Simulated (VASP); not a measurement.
# Br (Fd-3m) in VASP: further runs, part 2 of 2

VASP 6.6.1.

### 3 Electric field gradients, PBE

This run uses another cell than the first one, of 42.90 Å³/atom.

File INCAR:

```
PREC     = Accurate       # precision mode
ENCUT    = 520            # plane-wave cutoff, eV
EDIFF    = 1E-8           # SCF threshold, eV
ISMEAR   = -1             # smearing method
SIGMA    = 0.05           # smearing width, eV
LREAL    = False          # projectors in reciprocal space
LASPH    = True           # aspherical terms in the spheres
NELM     = 60             # most SCF steps
ALGO     = Normal         # electronic algorithm
ISIF     = 2              # what is computed and relaxed
LWAVE    = False          # write WAVECAR
LCHARG   = False          # write CHGCAR
GGA      = PE             # functional
LEFG     = True         
NBANDS   = 14             # bands
```

File KPOINTS:

```
Automatic mesh
0
Gamma
  14 14 14
```

File POSCAR:

```
Br
1.0
    0.0000000000      3.5007489382      3.5007489382
    3.5007489382      0.0000000000      3.5007489382
    3.5007489382      3.5007489382      0.0000000000
Br
2
Direct
    0.0000000000      0.0000000000      0.0000000000
    0.2500000000      0.2500000000      0.2500000000
```

Potentials or basis: VASP PAW PBE potentials, release 64 (Br).

Started as:

```
> cat potpaw_PBE.64/Br/POTCAR > POTCAR
> mpirun -np 1 vasp_std > vasp.out
```

OUTCAR:

```text
PREC = Accurate
   ENCUT = 520
   EDIFF = 1E-8
   ISMEAR = -1
   LREAL = False
   LASPH = True
   NELM = 60
   ISIF = 2
   GGA = PE

 ion  position               nearest neighbor table
   1  0.000  0.000  0.000-
   2  0.250  0.250  0.250-

  LATTYP: Found a face centered cubic cell.
 ALAT       =     7.0014978764

  Lattice vectors:

 A1 = (   0.0000000000,   3.5007489382,   3.5007489382)
 A2 = (   3.5007489382,   0.0000000000,   3.5007489382)
 A3 = (   3.5007489382,   3.5007489382,   0.0000000000)

Analysis of symmetry for initial positions (statically):
=====================================================================
 Subroutine PRICEL returns:
 Original cell was already a primitive cell.

 Routine SETGRP: Setting up the symmetry group for a
 face centered cubic supercell.

 Subroutine GETGRP returns: Found 48 space group operations
 (whereof 24 operations were pure point group operations)
 out of a pool of 48 trial point group operations.

The static configuration has the point symmetry T_d .
 The point group associated with its full space group is O_h .

Analysis of symmetry for dynamics (positions and initial velocities):
=====================================================================
 Subroutine PRICEL returns:
 Original cell was already a primitive cell.

 Routine SETGRP: Setting up the symmetry group for a
 face centered cubic supercell.

 Subroutine GETGRP returns: Found 48 space group operations
 (whereof 24 operations were pure point group operations)
 out of a pool of 48 trial point group operations.

The dynamic configuration has the point symmetry T_d .
 The point group associated with its full space group is O_h .

 Subroutine INISYM returns: Found 48 space group operations
 (whereof 24 operations are pure point group operations),
 and found     1 'primitive' translations

----------------------------------------------------------------------------------------

                                     Primitive cell

  volume of cell :      85.8051

  direct lattice vectors                    reciprocal lattice vectors
     0.000000000  3.500748938  3.500748938    -0.142826580  0.142826580  0.142826580
     3.500748938  0.000000000  3.500748938     0.142826580 -0.142826580  0.142826580
     3.500748938  3.500748938  0.000000000     0.142826580  0.142826580 -0.142826580

  length of vectors
     4.950806627  4.950806627  4.950806627     0.247382894  0.247382894  0.247382894

  position of ions in fractional coordinates (direct lattice)
     0.000000000  0.000000000  0.000000000
     0.250000000  0.250000000  0.250000000

  ion indices of the primitive-cell ions
   primitive index   ion index
                 1           1
                 2           2

----------------------------------------------------------------------------------------

 KPOINTS: Automatic mesh

Automatic generation of k-mesh.
 Grid dimensions read from file:
 generate k-points for:   14   14   14

 Generating k-lattice:

[... 80 lines left out ...]
     AMIX     =   0.40;   BMIX     =  1.00
     AMIX_MAG =   1.60;   BMIX_MAG =  1.00
  volume/ion in A,a.u.               =      42.90       289.52
  Fermi-wavevector in a.u.,A,eV,Ry     =   0.894568  1.690488 10.888081  0.800251
  Thomas-Fermi vector in A             =   2.016789
   LORBIT       =      0    0 simple, 1 ext, 2 COOP (PROOUT), +10 PAW based schemes
   GGA     = PE    functional components
   LHFCALC =     F    Hartree Fock is set to
   AEXX    =    0.0000 exact exchange contribution
   IVDW    =     0    specifies the selected vdW correction
   LEPSILON=     F    determine dielectric tensor
   LRPA    =     F    only Hartree local field effects (RPA)
 non-spin polarized calculation
  energy-cutoff  :      520.00
  volume of cell :       85.81
 maximum number of plane-waves:      2332
 NGX is ok and might be reduce to    40
   NGX = 19   NGY = 19   NGZ = 19

 number of electron      13.9999997 magnetization

 Free energy of the ion-electron system (eV)
  ---------------------------------------------------
  ext. energy  EPLUGINS =         0.00000000
  ---------------------------------------------------
  free energy    TOTEN  =        -2.02590824 eV

  energy without entropy =       -1.98393413  energy(sigma->0) =       -2.00492118

 E-fermi :  -1.3110     XC(G=0):  -6.7845

 val. band max:       -1.3153589892   @ k =  -0.2143   0.3571   0.1429
 cond. band min:      -1.3088133531   @ k =  -0.2857   0.3571   0.0714
 fundamental gap:      0.0065456361
 Fermi energy:        -1.3109903796

 k-point     1 :       0.0000    0.0000    0.0000
  band No.  band energies     occupation
      1     -16.3317      2.00000
      2     -14.3646      2.00000
      3      -3.9830      2.00000
      4      -3.9830      2.00000
      5      -3.9830      2.00000
      6      -2.1668      2.00000
      7      -2.1668      2.00000
      8      -2.1668      2.00000
      9       3.9208      0.00000
     10       7.8084      0.00000
     11       7.8084      0.00000
     12       9.1983      0.00000
     13       9.1983      0.00000
     14       9.1983      0.00000
[... 377 lines left out ...]
      1     -16.1120      2.00000
      2     -14.6620      2.00000
      3      -4.4163      2.00000
      4      -4.3537      2.00000
      5      -3.8282      2.00000
      6      -2.3303      2.00000
      7      -1.6477      1.99762
      8      -1.6097      1.99492
      9       5.1707      0.00000
     10       6.4678      0.00000
     11       8.0253      0.00000
     12       9.0821      0.00000
     13       9.5746      0.00000
     14      10.1891      0.00000

 [... further k-points ...]

------------------------ aborting loop because EDIFF is reached ----------------------------------------

  FORCE on cell =-STRESS in cart. coord.  units (eV):
  Direction    XX          YY          ZZ          XY          YZ          ZX
  --------------------------------------------------------------------------------------
  -------------------------------------------------------------------------------------
  Total        0.0126057      0.0126057      0.0126057      0.0000000      0.0000000      0.0000000
  in kB        0.2353774      0.2353774      0.2353774      0.0000000      0.0000000      0.0000000
  external PRESSURE =       0.2353774 kB  Pullay stress =       0.0000000 kB

 VOLUME and BASIS-vectors are now :
 -----------------------------------------------------------------------------
  energy-cutoff  :      520.00
  volume of cell :       85.81
      direct lattice vectors                 reciprocal lattice vectors
     0.000000000  3.500748938  3.500748938    -0.142826580  0.142826580  0.142826580
     3.500748938  0.000000000  3.500748938     0.142826580 -0.142826580  0.142826580
     3.500748938  3.500748938  0.000000000     0.142826580  0.142826580 -0.142826580

 POSITION                                       TOTAL-FORCE (eV/Angst)
 -----------------------------------------------------------------------------------
      0.00000      0.00000      0.00000         0.000000      0.000000      0.000000
      1.75037      1.75037      1.75037        -0.000000     -0.000000     -0.000000
 -----------------------------------------------------------------------------------
    total drift:                               -0.000000      0.000000      0.000000

  FREE ENERGIE OF THE ION-ELECTRON SYSTEM (eV)
  ---------------------------------------------------
  free  energy   TOTEN  =        -2.0259082395 eV

  energy  without entropy=       -1.9839341302  energy(sigma->0) =       -2.00492118

 Electric field gradients (V/A^2)
---------------------------------------------------------------------
 ion       V_xx      V_yy      V_zz      V_xy      V_xz      V_yz
---------------------------------------------------------------------
   1       0.000     0.000    -0.000    -0.001    -0.001    -0.001
   2       0.000     0.000    -0.000    -0.001    -0.001    -0.001
---------------------------------------------------------------------

 Electric field gradients after diagonalization (V/A^2)
 (convention: |V_zz| > |V_xx| > |V_yy|)
----------------------------------------------------------------------
 ion       V_xx      V_yy      V_zz     asymmetry (V_yy - V_xx)/ V_zz
----------------------------------------------------------------------
   1       0.001     0.001    -0.001       0.000
   2       0.001     0.001    -0.001       0.000
----------------------------------------------------------------------

           NMR quadrupolar parameters

 Cq : quadrupolar parameter    Cq=e*Q*V_zz/h
 eta: asymmetry parameters     (V_yy - V_xx)/ V_zz
 Q  : nuclear electric quadrupole moment in mb (millibarn)
----------------------------------------------------------------------
 ion       Cq(MHz)       eta       Q (mb)
----------------------------------------------------------------------
   1      -0.000       0.000       1.000
   2      -0.000       0.000       1.000
----------------------------------------------------------------------
```

Run time: 73 s. Hardware: 1 thread of Intel Xeon Platinum 8559C (Emerald Rapids), shared host; peak memory 0.29 GiB.

Results:

```
Free energy                             : -2.0259 eV
Pressure                                : 0.0 GPa
Band gap on the k mesh                  : zero (bands 7 and 8 overlap by 1.20 eV)
Largest electric field gradient by atom : under 0.05 V/Å² on every atom
```

Levels at points of the mesh, in eV from the Fermi level:
```tsv
k point	band 5	band 6	band 7	band 8	band 9	band 10
(0.00, 0.00, 0.00)	-2.67	-0.86	-0.86	-0.86	5.23	9.12
(0.50, 0.00, 0.00)	-3.05	-0.32	-0.32	-0.18	7.63	7.83
(0.50, 0.50, 0.00)	-1.82	-1.82	0.35	0.35	7.15	7.15
```
